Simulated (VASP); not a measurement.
Wanted: the native input for a VASP 6.6.1 run.

- Task: single point
- Functional: PBE
- Potentials or basis: VASP PAW PBE potentials, release 64 (Hg)
- Cutoff: 500 eV
- k mesh: 20 × 20 × 20
- Occupations: gaussian, width 0.1 eV
- Spin: no spin polarisation
- Dipole correction: no
- Further INCAR settings: ALGO = Normal; EDIFF = 1e-06; NBANDS = 12

The structure of Hg lies in POSCAR:

```
Hg
1.0
   -1.9420806111      1.9395434568      1.9400194151
    1.9420806111     -1.9395434568      1.9400194151
    1.9420806111      1.9395434568     -1.9400194151
Hg
1
Direct
    0.0000000000      0.0000000000      0.0000000000
```

The cell was generated, and may not be a known phase.

The input as run:

INCAR

```
SYSTEM = Hg
  PREC = Accurate
  ENCUT = 500
  EDIFF = 1E-6
  ISMEAR = 0
  SIGMA = 0.1
  LREAL = .FALSE.
  LASPH = .TRUE.
  NELM = 120
  ALGO = Normal
  ISIF = 2
  LWAVE = .FALSE.
  LCHARG = .FALSE.
  GGA = PE
  NBANDS = 12
  GGA_COMPAT = .FALSE.
```

KPOINTS

```
regular mesh
0
G
  20 20 20
  0 0 0
```

Potentials or basis: VASP PAW PBE potentials, release 64 (Hg).

Launch:

```bash
$ cat potpaw_PBE.64/Hg/POTCAR > POTCAR
$ mpirun -np 1 vasp_std > vasp.out
```

Results of the run:

| Item | Value |
| --- | --- |
| Pressure | 0.1 GPa |
| Band gap on the k mesh | zero (bands 6 and 7 overlap by 2.32 eV) |

Caveat: spin-orbit coupling is left out, which moves the levels of the heavy elements.

It took 4.9 min on 1 thread of Intel(R) Xeon(R) Platinum 8488C (Sapphire Rapids) (shared host), peak memory 0.47 GiB.
